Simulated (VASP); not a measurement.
## Al18SiH2: single point with PBE

Al18SiH2:

```
Al Si H
1.0
    12.15000    0.00000    0.00000
     0.00000    5.72757    0.00000
     0.00000    0.00000   16.86378
Al Si H
18 1 2
Direct
  0.00000 0.00000 0.05930
  0.33333 0.00000 0.05930
  0.66667 0.00000 0.05930
  0.00000 0.50000 0.05930
  0.33333 0.50000 0.05930
  0.66667 0.50000 0.05930
  0.75296 0.66888 0.30844
  0.49960 0.64022 0.19445
  0.28437 0.27318 0.49293
  0.09352 0.77010 0.93013
  0.08570 0.37285 0.85014
  0.38283 0.83336 0.59496
  0.17308 0.15311 0.00464
  0.01340 0.26418 0.42606
  0.57356 0.12140 0.20393
  0.88723 0.82483 0.35336
  0.18384 0.73759 0.65399
  0.82457 0.68211 0.16662
  0.65587 0.23211 0.79173
  0.18270 0.41494 0.89382
  0.58867 0.54050 0.78065
```

```yaml
Program: VASP 6.6.1
Task: single point
Functional: PBE
Potentials_or_basis: VASP PAW PBE potentials, release 64 (Al, Si, H)
Cutoff: 400 eV
k_mesh: 1 × 2 × 1
Occupations: fermi-dirac, width 0.15 eV
Spin: no spin polarisation
```

The largest force is 7.550 eV/Å and the band gap on the k mesh is zero (bands 30 and 31 overlap by 0.11 eV).

Forces in eV/Å, atoms in the order of the input:
```
Al  -1.402 -0.422  0.776
Al   2.048 -1.198  1.010
Al   0.215 -0.143  0.166
Al  -0.145 -0.032 -0.124
Al   0.025  0.234  0.146
Al  -0.145 -0.085  0.476
Al  -6.295 -3.269 -2.586
Al   0.530 -0.035 -0.582
Al  -0.354 -0.137  0.507
Al   0.074 -0.059  0.021
Al  -3.564 -0.830 -1.936
Al  -0.423  0.209 -0.334
Al  -0.835  1.808 -1.373
Al  -0.038 -0.111 -0.272
Al  -0.115  0.158 -0.242
Al   6.121  3.301  2.575
Al   0.108 -0.177  0.015
Al   0.442  0.183 -0.962
Si  -0.967  2.094  0.025
H    3.761  0.625  2.473
H    0.959 -2.115  0.223
```

Levels at points of the mesh, in eV from the Fermi level:
```
           k point  band 26  band 27  band 28  band 29  band 30  band 31  band 32  band 33
(0.00, 0.00, 0.00)    -0.51    -0.46    -0.28    -0.17    -0.07    -0.04     0.06     0.11
(0.00, 0.50, 0.00)    -0.38    -0.29    -0.11     0.00     0.07     0.14     0.23     0.28
```

Wall time 4.1 min on 1 thread of Intel Xeon 8481C, with other jobs on the host, peak memory 0.72 GiB.

Caveat: the k points lie up to 0.55 Å⁻¹ apart.
